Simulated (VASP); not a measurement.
# Ni (Im-3m) in VASP: a series of runs

The runs below take Ni through relaxation of cell and atoms, single point, with revPBE.

Everything below comes from runs of VASP 6.6.1. Logs are shortened: lines on timing, memory, paths and dates and some standing lists are left out, and cuts for length are marked.

## 1. The cell of the first run

It takes space group Im-3m (No. 229, cubic). The conventional cell has a = 2.797 Å, b = 2.797 Å, c = 2.797 Å, α = 90.00°, β = 90.00°, γ = 90.00°. Within 3.2 Å of Ni (site symmetry m-3m) lie 14 Ni at 2.42 to 2.80 Å.

## 2. Relaxation of cell and atoms, revPBE

INCAR

```
ALGO = Normal
EDIFF = 1E-6
EDIFFG = -0.01
ENCUT = 600
GGA = RE
IBRION = 2
ISIF = 3
ISMEAR = -1
LASPH = T
LCHARG = F
LREAL = F
LWAVE = F
NELM = 80
NSW = 80
PREC = Accurate
SIGMA = 0.1
```

KPOINTS

```
k-points
0
Gamma
  16 16 16
```

POSCAR

```
Ni
1.0
   -1.3984527048      1.3984527048      1.3984527048
    1.3984527048     -1.3984527048      1.3984527048
    1.3984527048      1.3984527048     -1.3984527048
Ni
1
Direct
    0.0000000000      0.0000000000      0.0000000000
```

Potentials or basis: VASP PAW PBE potentials, release 64 (Ni).

On the command line:

```
> cat potpaw_PBE.64/Ni/POTCAR > POTCAR
> mpirun -np 1 vasp_std > vasp.out
```

OUTCAR:

```text
EDIFF = 1E-6
   EDIFFG = -0.01
   ENCUT = 600
   GGA = RE
   IBRION = 2
   ISIF = 3
   ISMEAR = -1
   LASPH = T
   LREAL = F
   NELM = 80
   NSW = 80
   PREC = Accurate

 ion  position               nearest neighbor table
   1  0.000  0.000  0.000-

  LATTYP: Found a body centered cubic cell.
 ALAT       =     2.7969054096

  Lattice vectors:

 A1 = (  -1.3984527048,   1.3984527048,   1.3984527048)
 A2 = (   1.3984527048,  -1.3984527048,   1.3984527048)
 A3 = (   1.3984527048,   1.3984527048,  -1.3984527048)

Analysis of symmetry for initial positions (statically):
=====================================================================
 Subroutine PRICEL returns:
 Original cell was already a primitive cell.

 Routine SETGRP: Setting up the symmetry group for a
 body centered cubic supercell.

 Subroutine GETGRP returns: Found 48 space group operations
 (whereof 48 operations were pure point group operations)
 out of a pool of 48 trial point group operations.

The static configuration has the point symmetry O_h .

Analysis of symmetry for dynamics (positions and initial velocities):
=====================================================================
 Subroutine PRICEL returns:
 Original cell was already a primitive cell.

 Routine SETGRP: Setting up the symmetry group for a
 body centered cubic supercell.

 Subroutine GETGRP returns: Found 48 space group operations
 (whereof 48 operations were pure point group operations)
 out of a pool of 48 trial point group operations.

The dynamic configuration has the point symmetry O_h .

 Subroutine INISYM returns: Found 48 space group operations
 (whereof 48 operations are pure point group operations),
 and found     1 'primitive' translations

----------------------------------------------------------------------------------------

                                     Primitive cell

  volume of cell :      10.9396

  direct lattice vectors                    reciprocal lattice vectors
    -1.398452705  1.398452705  1.398452705     0.000000000  0.357538012  0.357538012
     1.398452705 -1.398452705  1.398452705     0.357538012  0.000000000  0.357538012
     1.398452705  1.398452705 -1.398452705     0.357538012  0.357538012  0.000000000

  length of vectors
     2.422191137  2.422191137  2.422191137     0.505635106  0.505635106  0.505635106

  position of ions in fractional coordinates (direct lattice)
     0.000000000  0.000000000  0.000000000

  ion indices of the primitive-cell ions
   primitive index   ion index
                 1           1

----------------------------------------------------------------------------------------

 KPOINTS: k-points

Automatic generation of k-mesh.
 Grid dimensions read from file:
 generate k-points for:   16   16   16

 Generating k-lattice:

  Cartesian coordinates                     Fractional coordinates (reciprocal lattice)
     0.000000000  0.022346126  0.022346126     0.062500000  0.000000000  0.000000000
     0.022346126  0.000000000  0.022346126     0.000000000  0.062500000  0.000000000
     0.022346126  0.022346126  0.000000000     0.000000000  0.000000000  0.062500000

  Length of vectors
     0.031602194  0.031602194  0.031602194

  Shift w.r.t. Gamma in fractional coordinates (k-lattice)
     0.000000000  0.000000000  0.000000000

 Subroutine IBZKPT returns following result:
 ===========================================

 Found    145 irreducible k-points:

 Following reciprocal coordinates:
            Coordinates               Weight
  0.000000  0.000000  0.000000      1.000000
  0.062500  0.000000  0.000000     12.000000
  0.125000  0.000000  0.000000     12.000000
  0.187500  0.000000  0.000000     12.000000
  0.250000  0.000000  0.000000     12.000000
  0.312500  0.000000  0.000000     12.000000
[... 16 lines left out ...]
  0.187500  0.187500  0.000000     24.000000
  0.250000  0.187500 -0.000000     48.000000
 [... further k-points ...]
   k-points           NKPTS =    145   k-points in BZ     NKDIM =    145   number of bands    NBANDS=      9
   number of dos      NEDOS =    301   number of ions     NIONS =      1
   total plane-waves  NPLWV =   8000
   dimension x,y,z NGX =    20 NGY =   20 NGZ =   20
   dimension x,y,z NGXF=    40 NGYF=   40 NGZF=   40
   ions per type =               1
   NGX,Y,Z   is equivalent  to a cutoff of  13.73, 13.73, 13.73 a.u.
   NGXF,Y,Z  is equivalent  to a cutoff of  27.45, 27.45, 27.45 a.u.
 SYSTEM =  unknown system
   PREC   = accura    normal or accurate (medium, high low for compatibility)
   ISTART =      0    job   : 0-new  1-cont  2-samecut
   ICHARG =      2    charge: 1-file 2-atom 10-const
   ISPIN  =      1    spin polarized calculation?
   LNONCOLLINEAR =      F non collinear calculations
   LSORBIT =      F    spin-orbit coupling
   LASPH  =      T    aspherical Exc in radial PAW
   ENCUT  =  600.0 eV  44.10 Ry    6.64 a.u.   4.84  4.84  4.84*2*pi/ulx,y,z
   NELM   =     80;   NELMIN=  2; NELMDL= -5     # of ELM steps
   EDIFF  = 0.1E-05   stopping-criterion for ELM
   LREAL  =      F    real-space projection
   EDIFFG = -.1E-01   stopping-criterion for IOM
   NSW    =     80    number of steps for IOM
   IBRION =      2    ionic relax: 0-MD 1-quasi-New 2-CG
   NFREE  =      1    steps in history (QN), initial steepest desc. (CG)
   ISIF   =      3    stress and relaxation
   ISYM   =      2    0-nonsym 1-usesym 2-fastsym
   POTIM  = 0.5000    time-step for ionic-motion
   TEBEG  =    0.0;   TEEND  =   0.0 temperature during run
   PSTRESS=    0.0 pullay stress
   NELECT =      10.0000    total number of electrons
   NUPDOWN=      -1.0000    fix difference up-down
   EMIN   =  10.00;   EMAX   =-10.00  energy-range for DOS
   EFERMI =   0.00;   METHOD = LEGACY
   ISMEAR =    -1;   SIGMA  =   0.10  broadening in eV -4-tet -1-fermi 0-gaus
   EFERMI_NEDOS =   21; number of points for ismear=-14 and -15
   IALGO  =     38    algorithm
   IMIX   =      4    mixing-type and parameters
     AMIX     =   0.40;   BMIX     =  1.00
     AMIX_MAG =   1.60;   BMIX_MAG =  1.00
  volume/ion in A,a.u.               =      10.94        73.82
  Fermi-wavevector in a.u.,A,eV,Ry     =   1.588816  3.002428 34.345698  2.524338
  Thomas-Fermi vector in A             =   2.687762
   LORBIT       =      0    0 simple, 1 ext, 2 COOP (PROOUT), +10 PAW based schemes
   GGA     = RE    functional components
   LHFCALC =     F    Hartree Fock is set to
   AEXX    =    0.0000 exact exchange contribution
   IVDW    =     0    specifies the selected vdW correction
   LEPSILON=     F    determine dielectric tensor
   LRPA    =     F    only Hartree local field effects (RPA)
 conjugate gradient relaxation of ions
 non-spin polarized calculation
  energy-cutoff  :      600.00
  volume of cell :       10.94
 maximum number of plane-waves:       378
   NGX =  9   NGY =  9   NGZ =  9

--------------------------------------- Ionic step        1  -------------------------------------------

 number of electron      10.0000000 magnetization

 number of electron       9.9999993 magnetization

 Free energy of the ion-electron system (eV)
  ---------------------------------------------------
  ext. energy  EPLUGINS =         0.00000000
  ---------------------------------------------------
  free energy    TOTEN  =        -4.98102561 eV

  energy without entropy =       -4.91009410  energy(sigma->0) =       -4.94555985

------------------------ aborting loop because EDIFF is reached ----------------------------------------

  FORCE on cell =-STRESS in cart. coord.  units (eV):
  Direction    XX          YY          ZZ          XY          YZ          ZX
  --------------------------------------------------------------------------------------
  -------------------------------------------------------------------------------------
  Total        0.2541190      0.2541190      0.2541190     -0.0000000      0.0000000      0.0000000
  in kB       37.2172559     37.2172559     37.2172559     -0.0000000      0.0000000      0.0000000
  external PRESSURE =      37.2172559 kB  Pullay stress =       0.0000000 kB
[... 55 lines left out ...]
  energy  without entropy=       -4.9071274241  energy(sigma->0) =       -4.94442025

--------------------------------------- Ionic step        3  -------------------------------------------

 number of electron       9.9999992 magnetization

 Free energy of the ion-electron system (eV)
  ---------------------------------------------------
  ext. energy  EPLUGINS =         0.00000000
  ---------------------------------------------------
  free energy    TOTEN  =        -4.98346814 eV

  energy without entropy =       -4.91059677  energy(sigma->0) =       -4.94703246

 E-fermi :   8.9424     XC(G=0): -13.0131

 val. band max:        8.9405708473   @ k =  -0.3750   0.4375   0.1875
 cond. band min:       8.9499589555   @ k =  -0.4375  -0.4375   0.2500
 fundamental gap:      0.0093881082
 Fermi energy:         8.9424017687

 k-point     1 :       0.0000    0.0000    0.0000
  band No.  band energies     occupation
      1       0.2900      2.00000
      2       7.1141      2.00000
      3       7.1141      2.00000
      4       7.1141      2.00000
      5       8.3843      1.99249
      6       8.3843      1.99249
      7      35.1177      0.00000
      8      35.1177      0.00000
      9      35.1177      0.00000
[... 265 lines left out ...]
 k-point    24 :       0.2500    0.1875   -0.0000
  band No.  band energies     occupation
      1       4.7674      2.00000
      2       6.3765      2.00000
      3       6.6802      2.00000
      4       8.1780      1.99904
      5       8.5905      1.94245
      6       9.8211      0.00031
      7      20.6910      0.00000
      8      22.8342      0.00000
      9      29.0650      0.00000

 [... further k-points ...]
[... 5 lines left out ...]
  --------------------------------------------------------------------------------------
  -------------------------------------------------------------------------------------
  Total        0.0014793      0.0014793      0.0014793      0.0000000     -0.0000000      0.0000000
  in kB        0.2124534      0.2124534      0.2124534      0.0000000     -0.0000000      0.0000000
  external PRESSURE =       0.2124534 kB  Pullay stress =       0.0000000 kB
[... 16 lines left out ...]
  FREE ENERGIE OF THE ION-ELECTRON SYSTEM (eV)
  ---------------------------------------------------
  free  energy   TOTEN  =        -4.9834681389 eV

  energy  without entropy=       -4.9105967720  energy(sigma->0) =       -4.94703246

 reached required accuracy - stopping structural energy minimisation
```

Run time: 53 s. Hardware: 1 thread of Intel Xeon 8259CL, shared host; peak memory 0.14 GiB.

Results:

| Property | Result |
| --- | --- |
| Free energy | -4.9835 eV |
| Relaxed volume | 11.16 Å³/atom |
| Relaxed cell | a = 2.438 Å, b = 2.438 Å, c = 2.438 Å, α = 109.47°, β = 109.47°, γ = 109.47° |
| Space group after relaxing (to 0.05 Å) | Im-3m (No. 229) |
| Energy gained by relaxing | 2.4 meV/atom |
| Ionic steps | 3 |
| Pressure after relaxing | 0.0 GPa |
| Band gap on the k mesh | zero (band 5 reaches 9.30 eV, above the bottom of band 6 at 8.32 eV) |

Step by step:
| step | energy change (eV) | largest force (eV/Å) | pressure (GPa) | volume (Å³) |
| --- | --- | --- | --- | --- |
| 1 | 0.0000 | 0.0000 | 3.72 | 10.94 |
| 2 | -0.0007 | 0.0000 | -2.89 | 11.35 |
| 3 | -0.0024 | 0.0000 | 0.02 | 11.16 |

Final structure:
```xyz
1
Lattice="-1.4076 1.4076 1.4076 1.4076 -1.4076 1.4076 1.4076 1.4076 -1.4076" Properties=species:S:1:pos:R:3 pbc="T T T"
Ni    0.0000    0.0000    0.0000
```

Caveat: the PAW data sets were made with another functional, which shifts forces and pressure a little; the run has no spin polarisation.

## 3. Single point, revPBE

This run uses another cell than the first one, of 11.15 Å³/atom, 1.020 times its volume.

INCAR

```
  PREC = Accurate
  ENCUT = 520
  EDIFF = 1E-6
  ISMEAR = -1
  SIGMA = 0.1
  LREAL = False
  LASPH = True
  NELM = 60
  ALGO = Normal
  ISIF = 2
  LWAVE = False
  LCHARG = False
  GGA = RE
  NBANDS = 11
```

KPOINTS

```
regular mesh
0
Gamma
  26 26 26
```

POSCAR

```
Ni
1.0
   -1.4075377952      1.4075377952      1.4075377952
    1.4075377952     -1.4075377952      1.4075377952
    1.4075377952      1.4075377952     -1.4075377952
Ni
1
Direct
    0.0000000000      0.0000000000      0.0000000000
```

Potentials or basis: VASP PAW PBE potentials, release 64 (Ni).

On the command line:

```
> cat potpaw_PBE.64/Ni/POTCAR > POTCAR
> mpirun -np 1 vasp_std > vasp.out
```

It took 78 s on 1 thread of Intel Xeon 8259CL, shared host; peak memory 0.17 GiB.

Results (log left out):

| Property | Result |
| --- | --- |
| Free energy | -4.9848 eV |
| Pressure | 0.1 GPa |
| Band gap on the k mesh | zero (band 5 reaches 9.31 eV, above the bottom of band 6 at 8.32 eV) |

Levels at points of the mesh, in eV from the Fermi level:
| k point | band 2 | band 3 | band 4 | band 5 | band 6 | band 7 | band 8 | band 9 |
| --- | --- | --- | --- | --- | --- | --- | --- | --- |
| (0.00, 0.00, 0.00) | -1.83 | -1.83 | -1.83 | -0.56 | -0.56 | 26.17 | 26.17 | 26.17 |
| (0.50, 0.00, 0.00) | -2.74 | -0.60 | -0.41 | 0.35 | 0.37 | 6.54 | 18.91 | 19.84 |
| (0.50, 0.50, 0.50) | -3.81 | 0.15 | 0.15 | 0.15 | 9.73 | 9.73 | 9.73 | 15.50 |

Caveat: the PAW data sets were made with another functional, which shifts forces and pressure a little; the run has no spin polarisation. Spin polarisation is off, so any magnetic state and its effect on volume and gap are missing.

## 4. Single point, revPBE, collinear spin, ferromagnetic start (volume scaled by 0.88)

INCAR

```
PREC = Accurate
ENCUT = 520
EDIFF = 1E-6
ISMEAR = -1
SIGMA = 0.05
LREAL = F
LASPH = T
NELM = 150
ALGO = Normal
ISIF = 2
LWAVE = F
LCHARG = F
ISPIN = 2
MAGMOM = 0.607
LORBIT = 11
LMAXMIX = 4
GGA = RE
NBANDS = 15
```

KPOINTS

```
regular mesh
0
Gamma
  18 18 18
```

POSCAR

```
Ni
1.0
   -1.3513853660      1.3513853660      1.3513853660
    1.3513853660     -1.3513853660      1.3513853660
    1.3513853660      1.3513853660     -1.3513853660
Ni
1
Direct
    0.0000000000      0.0000000000      0.0000000000
```

On the command line:

```
> cat potpaw_PBE.64/Ni/POTCAR > POTCAR
> mpirun -np 1 vasp_std > vasp.out
```

Wall time 38 s (1 thread of AMD EPYC 9R45 (Zen 5), shared host); peak memory 0.13 GiB.

Results (log left out):

| Item | Value |
| --- | --- |
| Free energy | -4.8605 eV |
| Pressure | 30.9 GPa |
| Net moment | 0.50 μB per cell |
| Site moments | Ni +0.50 μB |
| Valence electrons inside the program's atomic spheres | Ni 9.50 |

Levels at points of the mesh, in eV from the Fermi level:
Spin up:
```tsv
k point	band 2	band 3	band 4	band 5	band 6	band 7	band 8	band 9
(0.00, 0.00, 0.00)	-2.50	-2.50	-2.50	-0.90	-0.90	27.47	27.47	27.47
(0.50, 0.00, 0.00)	-3.56	-0.97	-0.71	0.09	0.18	7.32	20.01	21.63
(0.50, 0.50, 0.50)	-4.73	-0.17	-0.17	-0.17	10.46	10.46	10.46	16.66
```
Spin down:
```
           k point  band 1  band 2  band 3  band 4  band 5  band 6  band 7  band 8  band 9  band 10
(0.00, 0.00, 0.00)   -9.55   -1.88   -1.88   -1.88   -0.46   -0.46   27.38   27.38   27.38    33.00
(0.50, 0.00, 0.00)   -4.81   -3.00   -0.47   -0.26    0.14    0.80    7.64   19.95   21.72    25.43
(0.50, 0.50, 0.50)   -4.45   -4.45    0.54    0.54    0.54   10.49   10.49   10.49   16.76    16.76
```

Caveat: the cell differs from its parent crystal (volume scaled by 0.88); the PAW data sets were made with another functional, which shifts forces and pressure a little.

## 5. Summary

| task | spin | cell | k mesh | cutoff (eV) | smearing | gap on the mesh (eV) | pressure (GPa) |
| --- | --- | --- | --- | --- | --- | --- | --- |
| relaxation of cell and atoms | off | relaxed from a = 2.422 Å, angles 109.5°, 1 atom | 16 × 16 × 16 | 600 | fermi-dirac 0.1 eV | none | 0.0 |
| single point | off | a = 2.438 Å, angles 109.5°, 1 atom | 26 × 26 × 26 | 520 | fermi-dirac 0.1 eV | none | 0.1 |
| single point | collinear, ferromagnetic start | a = 2.341 Å, angles 109.5°, 1 atom | 18 × 18 × 18 | 520 | fermi-dirac 0.05 eV | none | 30.9 |

Alike in all rows: level revPBE; potentials or basis VASP PAW PBE potentials, release 64 (Ni).

Caveats: the PAW data sets were made with another functional, which shifts forces and pressure a little.

Absolute energies hang on the potentials; compare differences alone.
